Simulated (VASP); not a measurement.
# HfB2N4 (P2/m) in VASP: single point with PBE

Aim: the single point of HfB2N4 with PBE.

Everything below comes from runs of VASP 6.6.1. Logs are shortened: lines on timing, memory, paths and dates and some standing lists are left out, and cuts for length are marked.

## (1) The cell of the first run

Symmetry: P2/m, No. 10, monoclinic system. Conventional cell: a = 4.218 Å, b = 2.912 Å, c = 5.171 Å, α = 90.00°, β = 107.06°, γ = 90.00°. Within 3.2 Å of Hf (site symmetry 2/m) lie 8 N at 2.12 to 3.10 Å and 6 B at 2.82 to 2.97 Å and 2 Hf at 2.91 Å. B (site symmetry 2/m) has 6 N at 1.70 to 1.91 Å within 2.3 Å. Within 2.2 Å of B (site symmetry 2/m) lie 6 N at 1.62 to 1.94 Å. Within 2.2 Å of N (site symmetry m) lie 3 B at 1.62 to 1.70 Å and 1 N at 1.76 Å. N (site symmetry m) has 3 B at 1.91 to 1.94 Å and 2 Hf at 2.12 Å and 7 N at 2.47 to 2.65 Å within 2.7 Å.

The cell was generated, and may not be a known phase.

## (2) Single point, PBE

Input file INCAR:

```
PREC = Accurate
ENCUT = 600
EDIFF = 1E-6
ISMEAR = 0
SIGMA = 0.2
LREAL = F
LASPH = T
NELM = 120
ALGO = Normal
ISIF = 2
LWAVE = F
LCHARG = F
GGA = PE
NBANDS = 27
GGA_COMPAT = F
```

Input file KPOINTS:

```
regular mesh
0
Gamma
  3 5 3
```

Input file POSCAR:

```
HfB2N4
1.0
    4.2172672088      0.0000000000     -0.0854219766
    0.0000000000      2.9120189837      0.0000000000
   -1.4167354830      0.0000000000      4.9726285635
Hf B N
1 2 4
Direct
    0.0000000000      0.5000000000      0.5000000000
    0.0000000000      0.0000000000      0.0000000000
    0.5000000000      0.5000000000      0.0000000000
    0.1921696298      0.5000000000      0.1273741029
    0.2798011209      0.0000000000      0.7681177374
    0.7201988791      0.0000000000      0.2318822626
    0.8078303702      0.5000000000      0.8726258971
```

Potentials or basis: VASP PAW PBE potentials, release 64 (Hf_pv, B, N).

Run with:

```
$ cat potpaw_PBE.64/Hf_pv/POTCAR potpaw_PBE.64/B/POTCAR potpaw_PBE.64/N/POTCAR > POTCAR
$ mpirun -np 1 vasp_std > vasp.out
```

OUTCAR:

```text
PREC = Accurate
   ENCUT = 600
   EDIFF = 1E-6
   ISMEAR = 0
   LREAL = F
   LASPH = T
   NELM = 120
   ISIF = 2
   GGA = PE

 ion  position               nearest neighbor table
   1  0.000  0.500  0.500-   5 2.12   6 2.12   5 2.12   6 2.12   4 2.30   7 2.30   3 2.82   3 2.82
                             2 2.97   2 2.97   2 2.97   2 2.97
   2  0.000  0.000  0.000-   4 1.70   7 1.70   4 1.70   7 1.70   6 1.91   5 1.91   1 2.97   1 2.97
                             1 2.97   1 2.97
   3  0.500  0.500  0.000-   4 1.62   7 1.62   6 1.94   5 1.94   5 1.94   6 1.94   1 2.82   1 2.82

   4  0.192  0.500  0.127-   3 1.62   2 1.70   2 1.70   7 1.76   1 2.30
   5  0.280  0.000  0.768-   2 1.91   3 1.94   3 1.94   1 2.12   1 2.12
   6  0.720  0.000  0.232-   2 1.91   3 1.94   3 1.94   1 2.12   1 2.12
   7  0.808  0.500  0.873-   3 1.62   2 1.70   2 1.70   4 1.76   1 2.30

  LATTYP: Found a simple monoclinic cell.
 ALAT       =     4.2181322436
 B/A-ratio  =     0.6903574415
 C/A-ratio  =     1.2257818768
 COS(beta)  =    -0.2934229532

  Lattice vectors:

 A1 = (   4.2172672088,   0.0000000000,  -0.0854219766)
 A2 = (   0.0000000000,   2.9120189837,   0.0000000000)
 A3 = (  -1.4167354830,   0.0000000000,   4.9726285635)

Analysis of symmetry for initial positions (statically):
=====================================================================
 Subroutine PRICEL returns:
 Original cell was already a primitive cell.

 Routine SETGRP: Setting up the symmetry group for a
 simple monoclinic supercell.

 Subroutine GETGRP returns: Found  4 space group operations
 (whereof  4 operations were pure point group operations)
 out of a pool of  4 trial point group operations.

The static configuration has the point symmetry C_2h.

Analysis of symmetry for dynamics (positions and initial velocities):
=====================================================================
 Subroutine PRICEL returns:
 Original cell was already a primitive cell.

 Routine SETGRP: Setting up the symmetry group for a
 simple monoclinic supercell.

 Subroutine GETGRP returns: Found  4 space group operations
 (whereof  4 operations were pure point group operations)
 out of a pool of  4 trial point group operations.

The dynamic configuration has the point symmetry C_2h.

 Subroutine INISYM returns: Found  4 space group operations
 (whereof  4 operations are pure point group operations),
 and found     1 'primitive' translations

----------------------------------------------------------------------------------------

                                     Primitive cell

  volume of cell :      60.7153

  direct lattice vectors                    reciprocal lattice vectors
     4.217267209  0.000000000 -0.085421977     0.238496713  0.000000000  0.067949325
     0.000000000  2.912018984  0.000000000     0.000000000  0.343404355  0.000000000
    -1.416735483  0.000000000  4.972628563     0.004097000  0.000000000  0.202268147

  length of vectors
     4.218132244  2.912018984  5.170510058     0.247987485  0.343404355  0.202309636

  position of ions in fractional coordinates (direct lattice)
     1.000000000  0.500000000  0.500000000
     0.000000000  0.000000000  0.000000000
     0.500000000  0.500000000  0.000000000
     0.192169630  0.500000000  0.127374103
     0.279801121  0.000000000  0.768117737
     0.720198879  0.000000000  0.231882263
     0.807830370  0.500000000  0.872625897

  ion indices of the primitive-cell ions
   primitive index   ion index
                 1           1
                 2           2
                 3           3
                 4           4
                 5           5
                 6           6
                 7           7

----------------------------------------------------------------------------------------

 KPOINTS: regular mesh

Automatic generation of k-mesh.
 Grid dimensions read from file:
 generate k-points for:    3    5    3

 Generating k-lattice:

  Cartesian coordinates                     Fractional coordinates (reciprocal lattice)
     0.079498904  0.000000000  0.022649775     0.333333333  0.000000000 -0.000000000
     0.000000000  0.068680871  0.000000000     0.000000000  0.200000000  0.000000000
     0.001365667  0.000000000  0.067422716     0.000000000  0.000000000  0.333333333

  Length of vectors
     0.082662495  0.068680871  0.067436545

  Shift w.r.t. Gamma in fractional coordinates (k-lattice)
     0.000000000  0.000000000  0.000000000

 Subroutine IBZKPT returns following result:
 ===========================================

 Found     15 irreducible k-points:

 Following reciprocal coordinates:
            Coordinates               Weight
  0.000000  0.000000  0.000000      1.000000
  0.333333  0.000000  0.000000      2.000000
  0.000000  0.200000  0.000000      2.000000
  0.333333  0.200000  0.000000      4.000000
  0.000000  0.400000  0.000000      2.000000
  0.333333  0.400000  0.000000      4.000000
 -0.000000  0.000000  0.333333      2.000000
  0.333333  0.000000  0.333333      2.000000
 -0.333333  0.000000  0.333333      2.000000
 -0.000000  0.200000  0.333333      4.000000
  0.333333  0.200000  0.333333      4.000000
 -0.333333  0.200000  0.333333      4.000000
 -0.000000  0.400000  0.333333      4.000000
  0.333333  0.400000  0.333333      4.000000
 -0.333333  0.400000  0.333333      4.000000
   k-points           NKPTS =     15   k-points in BZ     NKDIM =     15   number of bands    NBANDS=     27
   number of dos      NEDOS =    301   number of ions     NIONS =      7
   total plane-waves  NPLWV =  36288
   dimension x,y,z NGX =    36 NGY =   24 NGZ =   42
   dimension x,y,z NGXF=    72 NGYF=   48 NGZF=   84
   ions per type =               1   2   4
   NGX,Y,Z   is equivalent  to a cutoff of  14.19, 13.70, 13.50 a.u.
   NGXF,Y,Z  is equivalent  to a cutoff of  28.38, 27.40, 27.01 a.u.
 SYSTEM =  unknown system
   PREC   = accura    normal or accurate (medium, high low for compatibility)
   ISTART =      0    job   : 0-new  1-cont  2-samecut
   ICHARG =      2    charge: 1-file 2-atom 10-const
   ISPIN  =      1    spin polarized calculation?
   LNONCOLLINEAR =      F non collinear calculations
   LSORBIT =      F    spin-orbit coupling
   LASPH  =      T    aspherical Exc in radial PAW
   ENCUT  =  600.0 eV  44.10 Ry    6.64 a.u.   8.42  5.82 10.33*2*pi/ulx,y,z
   NELM   =    120;   NELMIN=  2; NELMDL= -5     # of ELM steps
   EDIFF  = 0.1E-05   stopping-criterion for ELM
   LREAL  =      F    real-space projection
   EDIFFG = 0.1E-04   stopping-criterion for IOM
   NSW    =      0    number of steps for IOM
   IBRION =     -1    ionic relax: 0-MD 1-quasi-New 2-CG
   NFREE  =      0    steps in history (QN), initial steepest desc. (CG)
   ISIF   =      2    stress and relaxation
   ISYM   =      2    0-nonsym 1-usesym 2-fastsym
   POTIM  = 0.5000    time-step for ionic-motion
   TEBEG  =    0.0;   TEEND  =   0.0 temperature during run
   PSTRESS=    0.0 pullay stress
   NELECT =      36.0000    total number of electrons
   NUPDOWN=      -1.0000    fix difference up-down
   EMIN   =  10.00;   EMAX   =-10.00  energy-range for DOS
   EFERMI =   0.00;   METHOD = LEGACY
   ISMEAR =     0;   SIGMA  =   0.20  broadening in eV -4-tet -1-fermi 0-gaus
   EFERMI_NEDOS =   21; number of points for ismear=-14 and -15
   IALGO  =     38    algorithm
   IMIX   =      4    mixing-type and parameters
     AMIX     =   0.40;   BMIX     =  1.00
     AMIX_MAG =   1.60;   BMIX_MAG =  1.00
  volume/ion in A,a.u.               =       8.67        58.53
  Fermi-wavevector in a.u.,A,eV,Ry     =   1.375339  2.599014 25.736196  1.891557
  Thomas-Fermi vector in A             =   2.500684
   LORBIT       =      0    0 simple, 1 ext, 2 COOP (PROOUT), +10 PAW based schemes
   GGA     = PE    functional components
   LHFCALC =     F    Hartree Fock is set to
   AEXX    =    0.0000 exact exchange contribution
   IVDW    =     0    specifies the selected vdW correction
   LEPSILON=     F    determine dielectric tensor
   LRPA    =     F    only Hartree local field effects (RPA)
 non-spin polarized calculation
 Gauss-broadening in eV      SIGMA  =   0.20
  energy-cutoff  :      600.00
  volume of cell :       60.72
 maximum number of plane-waves:      2040
 NGX is ok and might be reduce to    36

 number of electron      35.9999997 magnetization

 Free energy of the ion-electron system (eV)
  ---------------------------------------------------
  ext. energy  EPLUGINS =         0.00000000
  ---------------------------------------------------
  free energy    TOTEN  =       -55.48547108 eV

  energy without entropy =      -55.48401145  energy(sigma->0) =      -55.48474127

 E-fermi :   6.3375     XC(G=0): -11.9748

 val. band max:        6.0036032053   @ k =  -0.3333   0.2000   0.3333
 cond. band min:       6.6213728005   @ k =   0.3333   0.0000   0.3333
 fundamental gap:      0.6177695952
 Fermi energy:         6.3374842476

 k-point     1 :       0.0000    0.0000    0.0000
  band No.  band energies     occupation
      1     -24.4508      2.00000
      2     -24.3986      2.00000
      3     -23.7512      2.00000
      4     -14.0519      2.00000
      5      -8.3821      2.00000
      6      -8.0278      2.00000
[... 19 lines left out ...]
     26      13.1477      0.00000
     27      13.4044      0.00000

 k-point     2 :       0.3333    0.0000    0.0000
  band No.  band energies     occupation
      1     -24.4519      2.00000
      2     -24.4130      2.00000
      3     -23.7505      2.00000
      4     -13.6913      2.00000
      5     -10.0330      2.00000
      6      -7.8693      2.00000
[... 19 lines left out ...]
     26      12.3238      0.00000
     27      13.4714      0.00000

 k-point     3 :       0.0000    0.2000    0.0000
  band No.  band energies     occupation
      1     -24.4026      2.00000
      2     -24.3335      2.00000
      3     -24.1457      2.00000
      4     -13.6719      2.00000
      5      -8.0524      2.00000
      6      -7.9329      2.00000
[... 19 lines left out ...]
     26      13.5543      0.00000
     27      14.0154      0.00000

 k-point     4 :       0.3333    0.2000    0.0000
  band No.  band energies     occupation
      1     -24.4083      2.00000
      2     -24.3419      2.00000
      3     -24.1440      2.00000
      4     -13.3655      2.00000
      5      -9.6628      2.00000
      6      -7.5075      2.00000
[... 19 lines left out ...]
     26      13.6417      0.00000
     27      14.0295      0.00000

 k-point     5 :       0.0000    0.4000    0.0000
  band No.  band energies     occupation
      1     -24.7320      2.00000
      2     -24.3352      2.00000
      3     -24.2130      2.00000
      4     -12.8866      2.00000
      5      -8.3270      2.00000
      6      -7.5185      2.00000
[... 19 lines left out ...]
     26      14.7967      0.00000
     27      14.8072      0.00000

 k-point     6 :       0.3333    0.4000    0.0000
  band No.  band energies     occupation
      1     -24.7294      2.00000
      2     -24.3432      2.00000
      3     -24.2171      2.00000
      4     -12.7259      2.00000
      5      -8.8091      2.00000
      6      -7.4889      2.00000
[... 174 lines left out ...]
      1     -24.4176      2.00000
      2     -24.3424      2.00000
      3     -24.1439      2.00000
      4     -13.2063      2.00000
      5      -9.8062      2.00000
      6      -7.4411      2.00000
[... 19 lines left out ...]
     26      13.4360      0.00000
     27      13.9533      0.00000

 k-point    13 :      -0.0000    0.4000    0.3333
  band No.  band energies     occupation
      1     -24.7310      2.00000
      2     -24.3424      2.00000
      3     -24.2166      2.00000
      4     -12.7270      2.00000
      5      -8.7595      2.00000
      6      -7.5454      2.00000
[... 19 lines left out ...]
     26      14.6639      0.00000
     27      15.2767      0.00000

 k-point    14 :       0.3333    0.4000    0.3333
  band No.  band energies     occupation
      1     -24.7288      2.00000
      2     -24.3498      2.00000
      3     -24.2203      2.00000
      4     -12.5758      2.00000
      5      -8.8520      2.00000
      6      -7.6939      2.00000
[... 19 lines left out ...]
     26      14.4404      0.00000
     27      14.9032      0.00000

 k-point    15 :      -0.3333    0.4000    0.3333
  band No.  band energies     occupation
      1     -24.7293      2.00000
      2     -24.3499      2.00000
      3     -24.2193      2.00000
      4     -12.5894      2.00000
      5      -8.5937      2.00000
      6      -7.7507      2.00000
[... 19 lines left out ...]
     26      14.5043      0.00000
     27      14.8268      0.00000

------------------------ aborting loop because EDIFF is reached ----------------------------------------

  FORCE on cell =-STRESS in cart. coord.  units (eV):
  Direction    XX          YY          ZZ          XY          YZ          ZX
  --------------------------------------------------------------------------------------
  -------------------------------------------------------------------------------------
  Total       -0.2753078     -0.5230976     -0.7246968      0.0000000      0.0000000     -0.0113672
  in kB       -7.2649260    -13.8037002    -19.1235749      0.0000000      0.0000000     -0.2999629
  external PRESSURE =     -13.3974004 kB  Pullay stress =       0.0000000 kB

 VOLUME and BASIS-vectors are now :
 -----------------------------------------------------------------------------
  energy-cutoff  :      600.00
  volume of cell :       60.72
      direct lattice vectors                 reciprocal lattice vectors
     4.217267209  0.000000000 -0.085421977     0.238496713  0.000000000  0.067949325
     0.000000000  2.912018984  0.000000000     0.000000000  0.343404355  0.000000000
    -1.416735483  0.000000000  4.972628563     0.004097000  0.000000000  0.202268147

 POSITION                                       TOTAL-FORCE (eV/Angst)
 -----------------------------------------------------------------------------------
     -0.70837      1.45601      2.48631         0.000000      0.000000      0.000000
      0.00000      0.00000      0.00000         0.000000      0.000000      0.000000
      2.10863      1.45601     -0.04271         0.000000      0.000000     -0.000000
      0.62998      1.45601      0.61697        -0.022745     -0.000000      0.081938
      0.09178      0.00000      3.79566        -0.062781      0.000000     -0.098591
      2.70876      0.00000      1.09154         0.062781      0.000000      0.098591
      2.17056      1.45601      4.27024         0.022745      0.000000     -0.081938
 -----------------------------------------------------------------------------------
    total drift:                               -0.000000      0.000000      0.000000

  FREE ENERGIE OF THE ION-ELECTRON SYSTEM (eV)
  ---------------------------------------------------
  free  energy   TOTEN  =       -55.4854710784 eV

  energy  without entropy=      -55.4840114518  energy(sigma->0) =      -55.48474127
```

Wall time 21 s (1 thread of Intel Xeon 8481C, shared host); peak memory 0.19 GiB.

Results:

* Free energy: -55.4855 eV
* Pressure: -1.3 GPa
* Largest force: 0.117 eV/Å
* Band gap on the k mesh: 0.62 eV (least direct gap 1.11 eV)

Forces in eV/Å, atoms in the order of the input:
```
Hf   0.000  0.000  0.000
B    0.000  0.000  0.000
B    0.000  0.000  0.000
N   -0.023  0.000  0.082
N   -0.063  0.000 -0.099
N    0.063  0.000  0.099
N    0.023  0.000 -0.082
```

Stress tensor (GPa, compression positive):
```
-0.73  0.00 -0.03
 0.00 -1.38  0.00
-0.03  0.00 -1.91
```

Caveat: the k points lie up to 0.52 Å⁻¹ apart; spin-orbit coupling is left out, which moves the levels of the heavy elements.
